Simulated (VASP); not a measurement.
# Fe (P4/nmm) in VASP: single point with PBE

Aim: the single point of Fe with PBE.

All numbers are computed with VASP 6.6.1; they aren't measurements. Logs are shortened: lines on timing, memory, paths and dates and some standing lists are left out, and cuts for length are marked.

## 1. The cell of the first run

It takes space group P4/nmm (No. 129, tetragonal). The conventional cell has a = 2.880 Å, b = 2.880 Å, c = 2.880 Å, α = 90.00°, β = 90.00°, γ = 90.00°. Fe (site symmetry 4mm) has 14 Fe at 2.46 to 2.88 Å within 3.3 Å.

## 2. Single point, PBE, non-collinear spin, typed start

The input, INCAR:

```
SYSTEM = Fe
ALGO = Normal
EDIFF = 1E-6
ENCUT = 600
GGA = PE
GGA_COMPAT = .FALSE.
ISIF = 2
ISMEAR = -1
LASPH = .TRUE.
LCHARG = .FALSE.
LMAXMIX = 4
LNONCOLLINEAR = .TRUE.
LORBIT = 11
LREAL = .FALSE.
LWAVE = .FALSE.
MAGMOM = 0 0 2 0.894 0 1.789
NBANDS = 28
NELM = 200
PREC = Accurate
SIGMA = 0.27211386245988
```

The input, KPOINTS:

```
k-points
0
G
  2 2 2
  0 0 0
```

The input, POSCAR:

```
Fe
1.0
    2.8803300000      0.0000000000      0.0000000000
    0.0000000000      2.8803300000      0.0000000000
    0.0000000000      0.0000000000      2.8803300000
Fe
2
Direct
    0.0000000000      0.0000000000      0.0000000000
    0.5200000000      0.5000000000      0.5000000000
```

Potentials or basis: VASP PAW PBE potentials, release 64 (Fe).

Launch:

```bash
> cat potpaw_PBE.64/Fe/POTCAR > POTCAR
> mpirun -np 1 vasp_ncl > vasp.out
```

OUTCAR:

```text
SYSTEM = Fe
   EDIFF = 1E-6
   ENCUT = 600
   GGA = PE
   ISIF = 2
   ISMEAR = -1
   LASPH = .TRUE.
   LNONCOLLINEAR = .TRUE.
   LORBIT = 11
   LREAL = .FALSE.
   NELM = 200
   PREC = Accurate

 ion  position               nearest neighbor table
   1  0.000  0.000  0.000-   2 2.46   2 2.46   2 2.46   2 2.46   2 2.53   2 2.53   2 2.53   2 2.53

   2  0.520  0.500  0.500-   1 2.46   1 2.46   1 2.46   1 2.46   1 2.53   1 2.53   1 2.53   1 2.53

  LATTYP: Found a simple cubic cell.
 ALAT       =     2.8803300000

  Lattice vectors:

 A1 = (   2.8803300000,   0.0000000000,   0.0000000000)
 A2 = (   0.0000000000,   2.8803300000,   0.0000000000)
 A3 = (   0.0000000000,   0.0000000000,   2.8803300000)

Analysis of symmetry for initial positions (statically):
=====================================================================
 Subroutine PRICEL returns:
 Original cell was already a primitive cell.

 Routine SETGRP: Setting up the symmetry group for a
 simple cubic supercell.

 Subroutine GETGRP returns: Found 16 space group operations
 (whereof  8 operations were pure point group operations)
 out of a pool of 48 trial point group operations.

The static configuration has the point symmetry C_4v.
 The point group associated with its full space group is D_4h.

Analysis of symmetry for dynamics (positions and initial velocities):
=====================================================================
 Subroutine PRICEL returns:
 Original cell was already a primitive cell.

 Routine SETGRP: Setting up the symmetry group for a
 simple cubic supercell.

 Subroutine GETGRP returns: Found 16 space group operations
 (whereof  8 operations were pure point group operations)
 out of a pool of 48 trial point group operations.

The dynamic configuration has the point symmetry C_4v.
 The point group associated with its full space group is D_4h.

Analysis of structural, dynamic, and magnetic symmetry:
=====================================================================
 Subroutine PRICEL returns:
 Original cell was already a primitive cell.

 Routine SETGRP: Setting up the symmetry group for a
 simple cubic supercell.

 Subroutine GETGRP returns: Found  1 space group operations
 (whereof  1 operations were pure point group operations)
 out of a pool of 48 trial point group operations.

The overall configuration has the point symmetry C_1 .

 Subroutine INISYM returns: Found  1 space group operations
 (whereof  1 operations are pure point group operations),
[... 107 lines left out ...]
   IVDW    =     0    specifies the selected vdW correction
   LEPSILON=     F    determine dielectric tensor
   LRPA    =     F    only Hartree local field effects (RPA)
  energy-cutoff  :      600.00
  volume of cell :       23.90
 maximum number of plane-waves:      1680
 NGX is ok and might be reduce to    24

 number of electron      15.9999985 magnetization       1.0633743     -0.0197575      4.5077836

 number of electron      15.9999984 magnetization       1.1810162      0.0104920      5.0043430

 Free energy of the ion-electron system (eV)
  ---------------------------------------------------
  ext. energy  EPLUGINS =         0.00000000
  ---------------------------------------------------
  free energy    TOTEN  =       -14.99885110 eV

  energy without entropy =      -14.00110255  energy(sigma->0) =      -14.49997682

 E-fermi :   5.7623     XC(G=0): -12.8125

 val. band max:        5.7391504407   @ k =   0.0000   0.0000   0.5000
 cond. band min:       5.7874864607   @ k =   0.0000   0.5000   0.5000
 fundamental gap:      0.0483360200
 Fermi energy:         5.7623338905

 k-point     1 :       0.0000    0.0000    0.0000
  band No.  band energies     occupation
      1      -3.0802      1.00000
      2      -2.3643      1.00000
      3       0.7675      1.00000
      4       0.7793      1.00000
      5       2.8002      0.99998
      6       2.8075      0.99998
[... 237 lines left out ...]
     27      14.5565      0.00000
     28      14.5565      0.00000

------------------------ aborting loop because EDIFF is reached ----------------------------------------

  FORCE on cell =-STRESS in cart. coord.  units (eV):
  Direction    XX          YY          ZZ          XY          YZ          ZX
  --------------------------------------------------------------------------------------
  -------------------------------------------------------------------------------------
  Total        1.6030320      1.7262645      1.7259989     -0.0000010      0.0000018      0.0000004
  in kB      107.4795949    115.7420498    115.7242411     -0.0000676      0.0001205      0.0000266
  external PRESSURE =     112.9819619 kB  Pullay stress =       0.0000000 kB

 VOLUME and BASIS-vectors are now :
 -----------------------------------------------------------------------------
  energy-cutoff  :      600.00
  volume of cell :       23.90
      direct lattice vectors                 reciprocal lattice vectors
     2.880330000  0.000000000  0.000000000     0.347182441  0.000000000  0.000000000
     0.000000000  2.880330000  0.000000000     0.000000000  0.347182441  0.000000000
     0.000000000  0.000000000  2.880330000     0.000000000  0.000000000  0.347182441

 POSITION                                       TOTAL-FORCE (eV/Angst)
 -----------------------------------------------------------------------------------
      0.00000      0.00000      0.00000         0.106618     -0.000001     -0.000001
      1.49777      1.44016      1.44016        -0.106618      0.000001      0.000001
 -----------------------------------------------------------------------------------
    total drift:                               -0.000117     -0.000002     -0.000001

  FREE ENERGIE OF THE ION-ELECTRON SYSTEM (eV)
  ---------------------------------------------------
  free  energy   TOTEN  =       -14.9988510964 eV

  energy  without entropy=      -14.0011025499  energy(sigma->0) =      -14.49997682

 total charge

# of ion       s       p       d       tot
------------------------------------------
    1        0.469   0.504   6.215   7.188
    2        0.469   0.504   6.215   7.188
--------------------------------------------------
tot          0.938   1.007  12.430  14.375

 magnetization (x)

# of ion       s       p       d       tot
------------------------------------------
    1       -0.006   0.025   0.003   0.022
    2        0.011   0.036   1.066   1.113
--------------------------------------------------
tot          0.005   0.060   1.070   1.135

 magnetization (y)

# of ion       s       p       d       tot
------------------------------------------
    1        0.000   0.000   0.004   0.004
    2        0.000   0.000   0.005   0.006
--------------------------------------------------
tot          0.000   0.001   0.009   0.010

 magnetization (z)

# of ion       s       p       d       tot
------------------------------------------
    1        0.013   0.129   2.392   2.533
    2        0.009   0.126   2.141   2.276
--------------------------------------------------
tot          0.022   0.255   4.532   4.809
```

It took 30 s on 1 thread of Intel Xeon (Emerald Rapids), shared host; peak memory 0.19 GiB.

Results:

- Free energy: -14.9989 eV
- Pressure: 11.3 GPa
- Largest force: 0.107 eV/Å
- Band gap on the k mesh: zero (bands 16 and 17 overlap by 0.17 eV)
- Net moment: 5.14 μB per cell
- Valence electrons inside the program's atomic spheres: Fe 7.19

Forces in eV/Å, atoms in the order of the input:
```
Fe   0.107  0.000  0.000
Fe  -0.107  0.000  0.000
```

Moments on the atoms (μB; x, y, z):
```
Fe  0.02 0.00 2.53
Fe  1.11 0.01 2.28
```

Caveat: the k points lie up to 1.09 Å⁻¹ apart, too coarse for converged energies, forces and pressures; so wide a smearing shifts energies and pressures.

The gap in the log of VASP goes by the Fermi energy; the results here count the filled bands.